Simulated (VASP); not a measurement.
# Pt in VASP: a series of runs

The runs below take Pt through single point, with PBE.

All numbers are computed with VASP 6.6.1; they aren't measurements. Logs are shortened: lines on timing, memory, paths and dates and some standing lists are left out, and cuts for length are marked.

### Step 1. The cell of the first run

The cell holds a slab with vacuum, 1 atom: a = 2.396 Å, b = 2.396 Å, c = 16.000 Å, α = 90.00°, β = 90.00°, γ = 90.00°.

### Step 2. Single point, PBE (plane stretched by 0.95)

File INCAR:

```
PREC = Accurate
ENCUT = 400
EDIFF = 1E-6
ISMEAR = -1
SIGMA = 0.02
LREAL = F
LASPH = T
NELM = 120
ALGO = Normal
ISIF = 2
LWAVE = F
LCHARG = F
LDIPOL = T
IDIPOL = 3
DIPOL = 0.5 0.5 0.500
GGA = PE
NBANDS = 11
GGA_COMPAT = F
NELMDL = -8
```

File KPOINTS:

```
regular mesh
0
Gamma
  14 14 1
```

File POSCAR:

```
Pt
1.0
    2.3957397827      0.0000000000      0.0000000000
    0.0000000000      2.3957397827      0.0000000000
    0.0000000000      0.0000000000     16.0000000000
Pt
1
Direct
    0.0000000000      0.0000000000      0.5000000000
```

Potentials or basis: VASP PAW PBE potentials, release 64 (Pt).

Started as:

```sh
$ cat potpaw_PBE.64/Pt/POTCAR > POTCAR
$ mpirun -np 1 vasp_std > vasp.out
```

OUTCAR:

```text
PREC = Accurate
   ENCUT = 400
   EDIFF = 1E-6
   ISMEAR = -1
   LREAL = F
   LASPH = T
   NELM = 120
   ISIF = 2
   GGA = PE
   NELMDL = -8

 ion  position               nearest neighbor table
   1  0.000  0.000  0.500-

  LATTYP: Found a simple tetragonal cell.
 ALAT       =     2.3957397827
 C/A-ratio  =     6.6785216473

  Lattice vectors:

 A1 = (   2.3957397827,   0.0000000000,   0.0000000000)
 A2 = (   0.0000000000,   2.3957397827,   0.0000000000)
 A3 = (   0.0000000000,   0.0000000000,  16.0000000000)

Analysis of symmetry for initial positions (statically):
=====================================================================
 Subroutine PRICEL returns:
 Original cell was already a primitive cell.

 Routine SETGRP: Setting up the symmetry group for a
 simple tetragonal supercell.

 Subroutine GETGRP returns: Found 16 space group operations
 (whereof 16 operations were pure point group operations)
 out of a pool of 16 trial point group operations.

The static configuration has the point symmetry D_4h.

Analysis of symmetry for dynamics (positions and initial velocities):
=====================================================================
 Subroutine PRICEL returns:
 Original cell was already a primitive cell.

 Routine SETGRP: Setting up the symmetry group for a
 simple tetragonal supercell.

 Subroutine GETGRP returns: Found 16 space group operations
 (whereof 16 operations were pure point group operations)
 out of a pool of 16 trial point group operations.

The dynamic configuration has the point symmetry D_4h.

 Subroutine INISYM returns: Found 16 space group operations
 (whereof 16 operations are pure point group operations),
 and found     1 'primitive' translations

----------------------------------------------------------------------------------------

                                     Primitive cell

  volume of cell :      91.8331

  direct lattice vectors                    reciprocal lattice vectors
     2.395739783  0.000000000  0.000000000     0.417407603  0.000000000  0.000000000
     0.000000000  2.395739783  0.000000000     0.000000000  0.417407603  0.000000000
     0.000000000  0.000000000 16.000000000     0.000000000  0.000000000  0.062500000

  length of vectors
     2.395739783  2.395739783 16.000000000     0.417407603  0.417407603  0.062500000

  position of ions in fractional coordinates (direct lattice)
     0.000000000  0.000000000  0.500000000

  ion indices of the primitive-cell ions
   primitive index   ion index
                 1           1

----------------------------------------------------------------------------------------

 KPOINTS: regular mesh

Automatic generation of k-mesh.
 Grid dimensions read from file:
 generate k-points for:   14   14    1

 Generating k-lattice:

  Cartesian coordinates                     Fractional coordinates (reciprocal lattice)
     0.029814829  0.000000000  0.000000000     0.071428571  0.000000000  0.000000000
     0.000000000  0.029814829  0.000000000     0.000000000  0.071428571  0.000000000
     0.000000000  0.000000000  0.062500000     0.000000000  0.000000000  1.000000000

  Length of vectors
     0.029814829  0.029814829  0.062500000

  Shift w.r.t. Gamma in fractional coordinates (k-lattice)
     0.000000000  0.000000000  0.000000000

 Subroutine IBZKPT returns following result:
 ===========================================

 Found     36 irreducible k-points:

 Following reciprocal coordinates:
            Coordinates               Weight
  0.000000  0.000000  0.000000      1.000000
  0.071429  0.000000  0.000000      4.000000
  0.142857  0.000000  0.000000      4.000000
  0.214286  0.000000  0.000000      4.000000
  0.285714  0.000000  0.000000      4.000000
  0.357143  0.000000  0.000000      4.000000
[... 16 lines left out ...]
  0.285714  0.214286  0.000000      8.000000
  0.357143  0.214286  0.000000      8.000000
 [... further k-points ...]
   k-points           NKPTS =     36   k-points in BZ     NKDIM =     36   number of bands    NBANDS=     11
   number of dos      NEDOS =    301   number of ions     NIONS =      1
   total plane-waves  NPLWV =  27648
   dimension x,y,z NGX =    16 NGY =   16 NGZ =  108
   dimension x,y,z NGXF=    32 NGYF=   32 NGZF=  216
   ions per type =               1
   NGX,Y,Z   is equivalent  to a cutoff of  11.10, 11.10, 11.22 a.u.
   NGXF,Y,Z  is equivalent  to a cutoff of  22.21, 22.21, 22.44 a.u.
 SYSTEM =  unknown system
   PREC   = accura    normal or accurate (medium, high low for compatibility)
   ISTART =      0    job   : 0-new  1-cont  2-samecut
   ICHARG =      2    charge: 1-file 2-atom 10-const
   ISPIN  =      1    spin polarized calculation?
   LNONCOLLINEAR =      F non collinear calculations
   LSORBIT =      F    spin-orbit coupling
   LASPH  =      T    aspherical Exc in radial PAW
   ENCUT  =  400.0 eV  29.40 Ry    5.42 a.u.   3.91  3.91 26.09*2*pi/ulx,y,z
   NELM   =    120;   NELMIN=  2; NELMDL= -8     # of ELM steps
   EDIFF  = 0.1E-05   stopping-criterion for ELM
   LREAL  =      F    real-space projection
   EDIFFG = 0.1E-04   stopping-criterion for IOM
   NSW    =      0    number of steps for IOM
   IBRION =     -1    ionic relax: 0-MD 1-quasi-New 2-CG
   NFREE  =      0    steps in history (QN), initial steepest desc. (CG)
   ISIF   =      2    stress and relaxation
   ISYM   =      2    0-nonsym 1-usesym 2-fastsym
   POTIM  = 0.5000    time-step for ionic-motion
   TEBEG  =    0.0;   TEEND  =   0.0 temperature during run
   PSTRESS=    0.0 pullay stress
   NELECT =      10.0000    total number of electrons
   NUPDOWN=      -1.0000    fix difference up-down
   EMIN   =  10.00;   EMAX   =-10.00  energy-range for DOS
   EFERMI =   0.00;   METHOD = LEGACY
   ISMEAR =    -1;   SIGMA  =   0.02  broadening in eV -4-tet -1-fermi 0-gaus
   EFERMI_NEDOS =   21; number of points for ismear=-14 and -15
   IALGO  =     38    algorithm
   IMIX   =      4    mixing-type and parameters
     AMIX     =   0.40;   BMIX     =  1.00
     AMIX_MAG =   1.60;   BMIX_MAG =  1.00
  volume/ion in A,a.u.               =      91.83       619.72
  Fermi-wavevector in a.u.,A,eV,Ry     =   0.781763  1.477318  8.315245  0.611153
  Thomas-Fermi vector in A             =   1.885348
   LORBIT       =      0    0 simple, 1 ext, 2 COOP (PROOUT), +10 PAW based schemes
   GGA     = PE    functional components
   LHFCALC =     F    Hartree Fock is set to
   AEXX    =    0.0000 exact exchange contribution
   IVDW    =     0    specifies the selected vdW correction
   LEPSILON=     F    determine dielectric tensor
   LRPA    =     F    only Hartree local field effects (RPA)
 non-spin polarized calculation
  energy-cutoff  :      400.00
  volume of cell :       91.83
 maximum number of plane-waves:      1708
 NGX is ok and might be reduce to    16
   NGX =  7   NGY =  7   NGZ = 53

 dipolmoment           0.000000      0.000000     -0.000000 electrons x Angstroem

 number of electron      10.0000004 magnetization

 dipolmoment           0.000000      0.000000      0.000000 electrons x Angstroem

 Free energy of the ion-electron system (eV)
  ---------------------------------------------------
  ext. energy  EPLUGINS =         0.00000000
  ---------------------------------------------------
  free energy    TOTEN  =        -4.54939465 eV

  energy without entropy =       -4.54807269  energy(sigma->0) =       -4.54873367

 E-fermi :  -3.1376     XC(G=0):  -3.1601

 val. band max:       -3.1890776806   @ k =   0.2857   0.0714   0.0000
 cond. band min:      -3.1258040416   @ k =   0.0000   0.0000   0.0000
 fundamental gap:      0.0632736389
 Fermi energy:        -3.1376056231

 k-point     1 :       0.0000    0.0000    0.0000
  band No.  band energies     occupation
      1     -11.5027      2.00000
      2     -10.4081      2.00000
      3      -6.1622      2.00000
      4      -3.1258      0.71323
      5      -3.1258      0.71323
      6      -1.9852      0.00000
      7      -1.8307      0.00000
      8       2.4340      0.00000
      9       3.1143      0.00000
     10       3.6076      0.00000
     11       5.5667      0.00000

 k-point     2 :       0.0714    0.0000    0.0000
  band No.  band energies     occupation
      1     -11.2958      2.00000
      2     -10.2334      2.00000
      3      -6.0920      2.00000
      4      -3.7954      2.00000
      5      -3.1019      0.28718
      6      -2.0343      0.00000
      7      -1.3916      0.00000
      8       2.5626      0.00000
      9       3.2717      0.00000
     10       3.7356      0.00000
     11       5.7288      0.00000

 k-point     3 :       0.1429    0.0000    0.0000
  band No.  band energies     occupation
      1     -10.8695      2.00000
      2      -9.5477      2.00000
      3      -5.8878      2.00000
      4      -4.8525      2.00000
      5      -3.0343      0.01136
      6      -2.5716      0.00000
      7      -0.4931      0.00000
      8       2.9480      0.00000
      9       3.7267      0.00000
     10       4.1193      0.00000
     11       6.1977      0.00000
[... 267 lines left out ...]
 k-point    23 :       0.2857    0.2143    0.0000
  band No.  band energies     occupation
      1      -7.9464      2.00000
      2      -6.7480      2.00000
      3      -6.5026      2.00000
      4      -4.9748      2.00000
      5      -4.9514      2.00000
      6      -3.7987      2.00000
      7       3.3565      0.00000
      8       5.6488      0.00000
      9       6.7557      0.00000
     10       6.8213      0.00000
     11       9.3289      0.00000

 k-point    24 :       0.3571    0.2143    0.0000
  band No.  band energies     occupation
      1      -7.9508      2.00000
      2      -7.1064      2.00000
      3      -6.6578      2.00000
      4      -4.8522      2.00000
      5      -4.3811      2.00000
      6      -2.1135      0.00000
      7       4.5129      0.00000
      8       6.8014      0.00000
      9       7.9492      0.00000
     10       7.9720      0.00000
     11       8.6361      0.00000

 [... further k-points ...]

------------------------ aborting loop because EDIFF is reached ----------------------------------------

 vacuum level on the upper side and lower side of the slab       (xc-potential included)        -0.011        -0.011

  FORCE on cell =-STRESS in cart. coord.  units (eV):
  Direction    XX          YY          ZZ          XY          YZ          ZX
  --------------------------------------------------------------------------------------
  -------------------------------------------------------------------------------------
  Total        4.6850281      4.6850281     -0.0113460      0.0000000      0.0000000     -0.0000000
  in kB       81.7379057     81.7379057     -0.1979485      0.0000000      0.0000000     -0.0000000
  external PRESSURE =      54.4259543 kB  Pullay stress =       0.0000000 kB

 VOLUME and BASIS-vectors are now :
 -----------------------------------------------------------------------------
  energy-cutoff  :      400.00
  volume of cell :       91.83
      direct lattice vectors                 reciprocal lattice vectors
     2.395739783  0.000000000  0.000000000     0.417407603  0.000000000  0.000000000
     0.000000000  2.395739783  0.000000000     0.000000000  0.417407603  0.000000000
     0.000000000  0.000000000 16.000000000     0.000000000  0.000000000  0.062500000

 POSITION                                       TOTAL-FORCE (eV/Angst)
 -----------------------------------------------------------------------------------
      0.00000      0.00000      8.00000         0.000000      0.000000      0.000000
 -----------------------------------------------------------------------------------
    total drift:                               -0.000000      0.000000      0.000000

  FREE ENERGIE OF THE ION-ELECTRON SYSTEM (eV)
  ---------------------------------------------------
  free  energy   TOTEN  =        -4.5493946500 eV

  energy  without entropy=       -4.5480726860  energy(sigma->0) =       -4.54873367

 vacuum level on the upper side and lower side of the slab         2.779         2.779
```

It took 16 s on 1 thread of Intel Xeon (Emerald Rapids), shared host; peak memory 0.17 GiB.

What came out:

- Free energy: -4.5494 eV
- Band gap on the k mesh: zero (bands 5 and 6 overlap by 4.91 eV)

Levels at points of the mesh, in eV from the Fermi level:
```csv
k point,band 2,band 3,band 4,band 5,band 6,band 7,band 8,band 9
"(0.00, 0.00, 0.00)",-7.27,-3.02,0.01,0.01,1.15,1.31,5.57,6.25
"(0.50, 0.00, 0.00)",-4.96,-1.94,-1.22,0.52,1.73,7.55,7.63,11.06
"(0.50, 0.50, 0.00)",-3.74,-3.74,-0.26,3.78,8.65,8.65,12.84,14.38
```

Caveat: the cell differs from its parent crystal (plane stretched by 0.95); spin-orbit coupling is left out, which moves the levels of the heavy elements.

(Continued in part 2 of 2.)

The gap in the log of VASP goes by the Fermi energy; the results here count the filled bands.